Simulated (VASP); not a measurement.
Write the native input for VASP 6.6.1 that does the following.

| Item | Value |
| --- | --- |
| Task | single point |
| Functional | HSE06 |
| Potentials or basis | VASP PAW PBE potentials, release 64 (Sr_sv, Te) |
| Cutoff | 400 eV |
| k mesh | 2 × 2 × 2 |
| Occupations | gaussian, width 0.01 eV |
| Spin | no spin polarisation |
| Dipole correction | no |
| Grid for exact exchange (PRECFOCK) | Normal |
| Further INCAR settings | ALGO = Normal; EDIFF = 1e-06; NBANDS = 15 |
| Share of exact exchange | 0.25 |
| Screening parameter | 0.2079 1/Å |

SrTe:

```xyz
2
Lattice="0.0000 3.3528 3.3528 3.3528 0.0000 3.3528 3.3528 3.3528 0.0000" Properties=species:S:1:pos:R:3 pbc="T T T"
Sr    0.0000    0.0000    0.0000
Te    3.3528    3.3528    3.3528
```

The input as run:

POSCAR

```
SrTe
1.0
    0.0000000000      3.3527582052      3.3527582052
    3.3527582052      0.0000000000      3.3527582052
    3.3527582052      3.3527582052      0.0000000000
Sr Te
1 1
Direct
    0.0000000000      0.0000000000      0.0000000000
    0.5000000000      0.5000000000      0.5000000000
```

INCAR.step1

```
PREC     = Accurate       # precision mode
ENCUT    = 400            # plane-wave cutoff, eV
EDIFF    = 1E-5           # SCF threshold, eV
ISMEAR   = 0              # smearing method
SIGMA    = 0.01           # smearing width, eV
LREAL    = F              # projectors in reciprocal space
LASPH    = T              # aspherical terms in the spheres
NELM     = 120            # most SCF steps
ALGO     = Normal         # electronic algorithm
ISIF     = 2              # what is computed and relaxed
LWAVE    = T              # write WAVECAR
NBANDS   = 15             # bands
GGA      = PE             # functional
GGA_COMPAT= F
```

INCAR.step2

```
PREC     = Accurate       # precision mode
ENCUT    = 400            # plane-wave cutoff, eV
EDIFF    = 1E-6           # SCF threshold, eV
ISMEAR   = 0              # smearing method
SIGMA    = 0.01           # smearing width, eV
LREAL    = F              # projectors in reciprocal space
LASPH    = T              # aspherical terms in the spheres
NELM     = 120            # most SCF steps
ALGO     = Normal         # electronic algorithm
ISIF     = 2              # what is computed and relaxed
LWAVE    = F              # write WAVECAR
LCHARG   = T              # write CHGCAR
GGA      = PE             # functional
LHFCALC  = T              # exact exchange
HFSCREEN = 0.2079         # screening, 1/A
PRECFOCK = Normal       
LELF     = T              # ELF
LVHAR    = T            
NBANDS   = 15             # bands
ISTART   = 1            
GGA_COMPAT= F
```

KPOINTS

```
regular mesh
0
Gamma
  2 2 2
```

Potentials or basis: VASP PAW PBE potentials, release 64 (Sr_sv, Te).

Launch:

```bash
$ cat potpaw_PBE.64/Sr_sv/POTCAR potpaw_PBE.64/Te/POTCAR > POTCAR
$ cp INCAR.step1 INCAR
$ mpirun -np 1 vasp_std > vasp.out
$ cp INCAR.step2 INCAR
$ mpirun -np 1 vasp_std > vasp.out
```

Results of the run:

The pressure is 1.5 GPa and the band gap on the k mesh is 2.51 eV (least direct gap 3.31 eV).

Caveat: the k points lie up to 0.81 Å⁻¹ apart; the PAW data sets were made with another functional, which shifts forces and pressure a little; spin-orbit coupling is left out, which moves the levels of the heavy elements.

Run time: 49 s on 1 thread of Intel(R) Xeon(R) 6975P-C (Granite Rapids), on a shared host, peak memory 0.27 GiB.
